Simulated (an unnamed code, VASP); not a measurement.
This is a calculation of SnO for VASP 6.6.1.

The input INCAR:

```
PREC = Accurate ; ENCUT = 1340
EDIFF = 1E-6 ; ISMEAR = -1
SIGMA = 0.05 ; LREAL = F
LASPH = T ; NELM = 120
ALGO = Normal ; ISIF = 2
LWAVE = F ; LCHARG = F
GGA = LIBXC ; LIBXC1 = GGA_X_B88
LIBXC2 = GGA_C_PBE ; NBANDS = 28
GGA_COMPAT = F
```

Contents of KPOINTS:

```
Automatic mesh
0
Gamma
  7 7 6
```

The input POSCAR:

```
SnO
1.0
    3.8389522158      0.0000000000      0.0000000000
    0.0000000000      3.8389522158      0.0000000000
    0.0000000000      0.0000000000      4.9192779074
Sn O
2 2
Direct
    0.5000000000      0.0000000000      0.7646261400
    0.0000000000      0.5000000000      0.2353738600
    0.0000000000      0.0000000000      0.0000000000
    0.5000000000      0.5000000000      0.0000000000
```

Potentials or basis: VASP PAW PBE potentials, release 64 (Sn_d, O_h).

Run with:

```bash
$ cat potpaw_PBE.64/Sn_d/POTCAR potpaw_PBE.64/O_h/POTCAR > POTCAR
$ mpirun -np 1 vasp_std > vasp.out
```

Task: Translate it to the unnamed code. Potentials there: unnamed-code PAW.

Result: As run (the cutoff follows the program's own potentials):

Contents of input.yaml:

```yaml
crystal:
  lattice:
    - [3.8389522158, 0.0, 0.0]
    - [0.0, 3.8389522158, 0.0]
    - [0.0, 0.0, 4.9192779074]
  atoms:
    - { symbol: Sn, position: [0.5, 0.0, 0.76462614] }
    - { symbol: Sn, position: [0.0, 0.5, 0.23537386] }
    - { symbol: O, position: [0.0, 0.0, 0.0] }
    - { symbol: O, position: [0.5, 0.5, 0.0] }
hamiltonian:
  xc: { exchange: b88, correlation: pbe }
  pseudopotentials: { kind: paw }
kpoints:
  mp_grid: { grid: [7, 7, 6] }
scf:
  occupations: { method: fermi_dirac, width: 0.05 }
output:
  forces: true
  stress: true
  eigenvalues: true
```

Potentials or basis: unnamed-code PAW.

Launch:

```console
$ dft run input.yaml --threads 2 --pin off --max-ram 5120MiB --backend cpu --events-out ev --progress --plain --runs-dir out
```

Both were run:

|  | VASP | unnamed code | unnamed code less VASP |
| --- | --- | --- | --- |
| gap on the k mesh at the Fermi level (eV) | 0.47 | 0.46 | -0.013 |
| least direct gap on the mesh (eV) | 2.03 | 2.06 | +0.027 |
| pressure (GPa) | 1.6 | 1.4 | -0.15 |
| traceless stress, the component that is largest in VASP (GPa) | -0.24 | -0.29 | -0.048 |
| rms of the force components (eV/Å) | 0.057 | 0.027 | -0.0293 |

VASP's potentials were made for PBE, not for b88 exchange, pbe correlation. Atom by atom the forces differ by 0.029 eV/Å (rms over components). With one functional, cell and mesh, what is left measures potentials, basis and numerics.

Noted on the unnamed code's run: odd divisions of the mesh miss points on the zone boundary, where band edges often lie, so the gap on the mesh can be too wide.

Cost of the runs:

- unnamed code: 7 s of wall time on 2 threads of an Intel Xeon at 2.5 GHz (Skylake/Cascade Lake), started by `dft run input.yaml --threads 2 --pin off --max-ram 5120MiB --backend cpu --events-out ev --progress --plain --runs-dir out`.

Each time is that of a single run on a host shared with other jobs, which can slow it. A time includes anything else that the run computed. The unnamed code was a development build.
